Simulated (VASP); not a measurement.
# CdSiP2 (I-42d) in VASP: single point with PBE

Aim: the single point of CdSiP2 with PBE.

Everything below comes from runs of VASP 6.6.1. Logs are shortened: lines on timing, memory, paths and dates and some standing lists are left out, and cuts for length are marked.

### Step 1. The cell of the first run

The structure is tetragonal, space group I-42d (No. 122). Conventional cell: a = 5.687 Å, b = 5.687 Å, c = 10.497 Å, α = 90.00°, β = 90.00°, γ = 90.00°. Within 3.4 Å of Cd (site symmetry -4) lie 4 P at 2.57 Å. Within 3.0 Å of Si (site symmetry -4) lie 4 P at 2.25 Å. P (site symmetry 2) has 2 Si at 2.25 Å and 2 Cd at 2.57 Å within 3.0 Å.

### Step 2. Single point, PBE

File INCAR:

```
PREC = Accurate
ENCUT = 500
EDIFF = 1E-6
ISMEAR = 0
SIGMA = 0.1
LREAL = False
LASPH = True
NELM = 120
ALGO = Normal
ISIF = 2
LWAVE = False
LCHARG = False
GGA = PE
ISYM = 0
NBANDS = 66
GGA_COMPAT = False
```

File KPOINTS:

```
Automatic mesh
0
Gamma
  2 2 2
  0.5 0.5 0.5
```

File POSCAR:

```
CdSiP2
1.0
    2.8436137418      2.8436137418     -5.2485579018
    2.8436137418      2.8436137418      5.2485579018
    5.6872274836     -5.6872274836      0.0000000000
Cd Si P
4 4 8
Direct
    0.0000000000      0.5000000000      0.7500000000
    0.5000000000      0.0000000000      0.2500000000
    0.0000000000      0.0000000000      0.0000000000
    0.5000000000      0.5000000000      0.5000000000
    0.5000000000      0.5000000000      0.0000000000
    0.0000000000      0.0000000000      0.5000000000
    0.0000000000      0.5000000000      0.2500000000
    0.5000000000      0.0000000000      0.7500000000
    0.6015641500      0.8515641500      0.9765641500
    0.1015641500      0.3515641500      0.4765641500
    0.6484358500      0.3984358500      0.2265641500
    0.1484358500      0.8984358500      0.7265641500
    0.1484358500      0.3984358500      0.0234358500
    0.6484358500      0.8984358500      0.5234358500
    0.6015641500      0.3515641500      0.7734358500
    0.1015641500      0.8515641500      0.2734358500
```

Potentials or basis: VASP PAW PBE potentials, release 64 (Cd, Si, P).

The run is started by

```
> cat potpaw_PBE.64/Cd/POTCAR potpaw_PBE.64/Si/POTCAR potpaw_PBE.64/P/POTCAR > POTCAR
> mpirun -np 1 vasp_std > vasp.out
```

OUTCAR:

```text
PREC = Accurate
   ENCUT = 500
   EDIFF = 1E-6
   ISMEAR = 0
   LREAL = False
   LASPH = True
   NELM = 120
   ISIF = 2
   GGA = PE
   ISYM = 0

 ion  position               nearest neighbor table
   1  0.000  0.500  0.750-  10 2.57  13 2.57  12 2.57  15 2.57
   2  0.500  0.000  0.250-   9 2.57  14 2.57  11 2.57  16 2.57
   3  0.000  0.000  0.000-  12 2.57  16 2.57  13 2.57   9 2.57
   4  0.500  0.500  0.500-  11 2.57  15 2.57  14 2.57  10 2.57
   5  0.500  0.500  0.000-   9 2.25  11 2.25  13 2.25  15 2.25
   6  0.000  0.000  0.500-  10 2.25  12 2.25  14 2.25  16 2.25
[... 8 lines left out ...]
  15  0.602  0.352  0.773-   5 2.25   8 2.25   4 2.57   1 2.57
  16  0.102  0.852  0.273-   6 2.25   7 2.25   3 2.57   2 2.57

IMPORTANT INFORMATION: All symmetrisations will be switched off!
NOSYMM: (Re-)initialisation of all symmetry stuff for point group C_1.

----------------------------------------------------------------------------------------

                                     Primitive cell

  volume of cell :     339.5246

  direct lattice vectors                    reciprocal lattice vectors
     2.843613742  2.843613742 -5.248557902     0.087916300  0.087916300 -0.095264263
     2.843613742  2.843613742  5.248557902     0.087916300  0.087916300  0.095264263
     5.687227484 -5.687227484  0.000000000     0.087916300 -0.087916300  0.000000000

  length of vectors
     6.612082749  6.612082749  8.042954240     0.156632792  0.156632792  0.124332424

  position of ions in fractional coordinates (direct lattice)
     0.000000000  0.500000000  0.750000000
     0.500000000  0.000000000  0.250000000
     0.000000000  0.000000000  0.000000000
     0.500000000  0.500000000  0.500000000
     0.500000000  0.500000000  0.000000000
     0.000000000  0.000000000  0.500000000
[... 8 lines left out ...]
     0.601564150  0.351564150  0.773435850
     0.101564150  0.851564150  0.273435850

  ion indices of the primitive-cell ions
   primitive index   ion index
                 1           1
                 2           2
                 3           3
                 4           4
                 5           5
                 6           6
[... 8 lines left out ...]
                15          15
                16          16

----------------------------------------------------------------------------------------

 KPOINTS: Automatic mesh

Automatic generation of k-mesh.
[... 47 lines left out ...]
   EDIFFG = 0.1E-04   stopping-criterion for IOM
   NSW    =      0    number of steps for IOM
   IBRION =     -1    ionic relax: 0-MD 1-quasi-New 2-CG
   NFREE  =      0    steps in history (QN), initial steepest desc. (CG)
   ISIF   =      2    stress and relaxation
   ISYM   =      0    0-nonsym 1-usesym 2-fastsym
   POTIM  = 0.5000    time-step for ionic-motion
   TEBEG  =    0.0;   TEEND  =   0.0 temperature during run
   PSTRESS=    0.0 pullay stress
   NELECT =     104.0000    total number of electrons
   NUPDOWN=      -1.0000    fix difference up-down
   EMIN   =  10.00;   EMAX   =-10.00  energy-range for DOS
   EFERMI =   0.00;   METHOD = LEGACY
   ISMEAR =     0;   SIGMA  =   0.10  broadening in eV -4-tet -1-fermi 0-gaus
   EFERMI_NEDOS =   21; number of points for ismear=-14 and -15
   IALGO  =     38    algorithm
   IMIX   =      4    mixing-type and parameters
     AMIX     =   0.40;   BMIX     =  1.00
     AMIX_MAG =   1.60;   BMIX_MAG =  1.00
  volume/ion in A,a.u.               =      21.22       143.20
  Fermi-wavevector in a.u.,A,eV,Ry     =   1.103559  2.085424 16.569752  1.217842
  Thomas-Fermi vector in A             =   2.240019
   LORBIT       =      0    0 simple, 1 ext, 2 COOP (PROOUT), +10 PAW based schemes
   GGA     = PE    functional components
   LHFCALC =     F    Hartree Fock is set to
   AEXX    =    0.0000 exact exchange contribution
   IVDW    =     0    specifies the selected vdW correction
   LEPSILON=     F    determine dielectric tensor
   LRPA    =     F    only Hartree local field effects (RPA)
 non-spin polarized calculation
 Gauss-broadening in eV      SIGMA  =   0.10
  energy-cutoff  :      500.00
  volume of cell :      339.52
 maximum number of plane-waves:      8617
   NGX = 25   NGY = 25   NGZ = 29

 number of electron     104.0000003 magnetization

 Free energy of the ion-electron system (eV)
  ---------------------------------------------------
  ext. energy  EPLUGINS =         0.00000000
  ---------------------------------------------------
  free energy    TOTEN  =       -71.27254416 eV

  energy without entropy =      -71.27254416  energy(sigma->0) =      -71.27254416

 E-fermi :   4.1774     XC(G=0):  -9.6189

 val. band max:        3.7164149439   @ k =   0.2500   0.2500   0.2500
 cond. band min:       6.0210311550   @ k =  -0.2500  -0.2500   0.2500
 fundamental gap:      2.3046162111
 Fermi energy:         4.1773606191

 k-point     1 :       0.2500    0.2500    0.2500
  band No.  band energies     occupation
      1      -8.2876      2.00000
      2      -7.8960      2.00000
      3      -7.4294      2.00000
      4      -6.8797      2.00000
      5      -6.4324      2.00000
      6      -6.3612      2.00000
[... 257 lines left out ...]
     63       7.7590      0.00000
     64       7.8988      0.00000
 [bands above 64 left out]

------------------------ aborting loop because EDIFF is reached ----------------------------------------

  FORCE on cell =-STRESS in cart. coord.  units (eV):
  Direction    XX          YY          ZZ          XY          YZ          ZX
  --------------------------------------------------------------------------------------
  -------------------------------------------------------------------------------------
  Total        3.7847169      3.7847154      3.4371808      1.6356569      0.0000214      0.0000034
  in kB       17.8596439     17.8596369     16.2196608      7.7184767      0.0001008      0.0000161
  external PRESSURE =      17.3129805 kB  Pullay stress =       0.0000000 kB

 VOLUME and BASIS-vectors are now :
 -----------------------------------------------------------------------------
  energy-cutoff  :      500.00
  volume of cell :      339.52
      direct lattice vectors                 reciprocal lattice vectors
     2.843613742  2.843613742 -5.248557902     0.087916300  0.087916300 -0.095264263
     2.843613742  2.843613742  5.248557902     0.087916300  0.087916300  0.095264263
     5.687227484 -5.687227484  0.000000000     0.087916300 -0.087916300  0.000000000

 POSITION                                       TOTAL-FORCE (eV/Angst)
 -----------------------------------------------------------------------------------
      5.68723     -2.84361      2.62428         0.000002     -0.000001     -0.045952
      2.84361      0.00000     -2.62428         0.000000     -0.000001     -0.045953
      0.00000      0.00000      0.00000         0.000001     -0.000001     -0.045955
      5.68723      0.00000      0.00000         0.000000      0.000002     -0.045955
      2.84361      2.84361      0.00000        -0.000001     -0.000001     -0.084886
      2.84361     -2.84361      0.00000        -0.000001     -0.000001     -0.084889
[... 8 lines left out ...]
      7.10903     -1.68838     -1.31214         0.109288      0.039312      0.065422
      4.26542      1.15524      3.93642         0.109287      0.039313      0.065419
 -----------------------------------------------------------------------------------
    total drift:                                0.000001      0.000001      0.000014

  FREE ENERGIE OF THE ION-ELECTRON SYSTEM (eV)
  ---------------------------------------------------
  free  energy   TOTEN  =       -71.2725441640 eV

  energy  without entropy=      -71.2725441640  energy(sigma->0) =      -71.27254416
```

stdout:

```text
POSCAR found type information on POSCAR CdSiP
 POSCAR found :  3 types and      16 ions
 scaLAPACK will be used
 LDA part: xc-table for (Slater+PW92), standard interpolation
 POSCAR, INCAR and KPOINTS ok, starting setup
 FFT: planning ... GRIDC
 FFT: planning ... GRID_SOFT
 FFT: planning ... GRID
 WAVECAR not read
 entering main loop
```

It took 67 s on 1 thread of Intel Xeon 6975P-C (Granite Rapids), shared host; peak memory 0.36 GiB.

Results:

```
Free energy            : -71.2725 eV
Pressure               : 1.7 GPa
Largest force          : 0.133 eV/Å
Band gap on the k mesh : 2.30 eV
```

Forces on the atoms (eV/Å):
```
Cd   0.000  0.000 -0.046
Cd   0.000  0.000 -0.046
Cd   0.000  0.000 -0.046
Cd   0.000  0.000 -0.046
Si   0.000  0.000 -0.085
Si   0.000  0.000 -0.085
Si   0.000  0.000 -0.085
Si   0.000  0.000 -0.085
P    0.039  0.109  0.065
P    0.039  0.109  0.065
P   -0.109 -0.039  0.065
P   -0.109 -0.039  0.065
P   -0.039 -0.109  0.065
P   -0.039 -0.109  0.065
P    0.109  0.039  0.065
P    0.109  0.039  0.065
```

Levels at points of the mesh, in eV from the valence-band top:
| k point | band 49 | band 50 | band 51 | band 52 | band 53 | band 54 | band 55 | band 56 |
| --- | --- | --- | --- | --- | --- | --- | --- | --- |
| (0.25, 0.25, 0.25) | -0.68 | -0.49 | -0.18 | 0.00 | 2.30 | 2.71 | 2.98 | 3.18 |

A k mesh can miss the band edges. A hybrid or GW would open this gap; PBE tends to underestimate it.
